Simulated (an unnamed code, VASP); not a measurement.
**One calculation of AlMo3C, two programs**

INCAR

```
SYSTEM = AlMo3C
ALGO = Normal
EDIFF = 1E-7
ENCUT = 520
GGA = PE
ISIF = 2
ISMEAR = 0
ISPIN = 2
LASPH = .TRUE.
LCHARG = .FALSE.
LMAXMIX = 4
LORBIT = 11
LREAL = .FALSE.
LWAVE = .FALSE.
MAGMOM = 0 1 1 1 0
NBANDS = 36
NELM = 150
PREC = Accurate
SIGMA = 0.1
```

The input KPOINTS:

```
k-points
0
G
  6 6 2
  0 0 0
```

Contents of POSCAR:

```
AlMo3C
1.0
    2.9381486240      0.0000000000      0.0000000000
    0.0000000000      2.9381486240      0.0000000000
    0.0000000000      0.0000000000      8.3214649657
Al Mo C
1 3 1
Direct
    0.0000000000      0.0000000000      0.0000000000
    0.0000000000      0.0000000000      0.5000000000
    0.0000000000      0.5000000000      0.7536628488
    0.5000000000      0.0000000000      0.2463371512
    0.5000000000      0.5000000000      0.0000000000
```

Input for the unnamed code:

```yaml
crystal:
  lattice:
    - [2.938148624, 0.0, 0.0]
    - [0.0, 2.938148624, 0.0]
    - [0.0, 0.0, 8.3214649657]
  atoms:
    - { symbol: Al, position: [0.0, 0.0, 0.0] }
    - { symbol: Mo, position: [0.0, 0.0, 0.5], spin: 1.0 }
    - { symbol: Mo, position: [0.0, 0.5, 0.7536628488], spin: 1.0 }
    - { symbol: Mo, position: [0.5, 0.0, 0.2463371512], spin: 1.0 }
    - { symbol: C, position: [0.5, 0.5, 0.0] }
basis:
  ecutwfc: 420
kpoints:
  mp_grid: { grid: [6, 6, 2] }
hamiltonian:
  xc: pbe
scf:
  occupations: { method: gaussian, width: 0.1 }
  lower_state_search: "off"
output:
  forces: true
  stress: true
  eigenvalues: true
  populations: true
magnetization:
  spin_polarized: true
```

Alike in both runs: task single point; functional PBE; k mesh 6 × 6 × 2; occupations gaussian, width 0.1 eV; collinear spin.

```csv
,VASP,unnamed code
version,VASP 6.6.1,unnamed code
potentials or method,"VASP PAW PBE potentials, release 64 (Al, Mo_sv, C)","scalar-relativistic, plane waves, PAW"
plane-wave cutoff (eV),520,420
valence electrons in the cell,49,49
```

VASP gave:

| Quantity | Value |
| --- | --- |
| gap on the k mesh at the Fermi level (eV) | none |
| pressure (GPa) | 0.3 |
| traceless stress, the component that is largest in VASP (GPa) | 0.21 |
| rms of the force components (eV/Å) | 0.006 |
| net moment per atom (μB) | 0.00 |

**Question.** Estimate the unnamed code's values.

**Answer.** gap on the k mesh at the Fermi level (eV): none; pressure (GPa): 0.0; traceless stress, the component that is largest in VASP (GPa): 0.04; rms of the force components (eV/Å): 0.001; net moment per atom (μB): 0.00.

Atom by atom the forces differ by 0.007 eV/Å (rms over components). A gap of «none» marks a metal or a gap that the smearing closes. The unnamed code's warnings: seeded moment not kept.

The k mesh is coarse, so the values compare programs but aren't converged.

Run times:

|  | unnamed code | VASP |
| --- | --- | --- |
| wall time | 15 s | not given |
| run on | 1 thread | 1 core |
| processor | Arm Neoverse V1 | Intel Xeon 8259CL |
| launch command | `dft run input.yaml --threads 1 --pin off --max-ram 2560MiB --backend cpu --events-out ev --progress --plain --runs-dir out` | `mpirun -np 1 vasp_std > vasp.out` |

Each run was timed once on a shared host, so it is rough. A run may also have computed things that aren't shown. The unnamed code was a development build. These times show the scale of the cost.
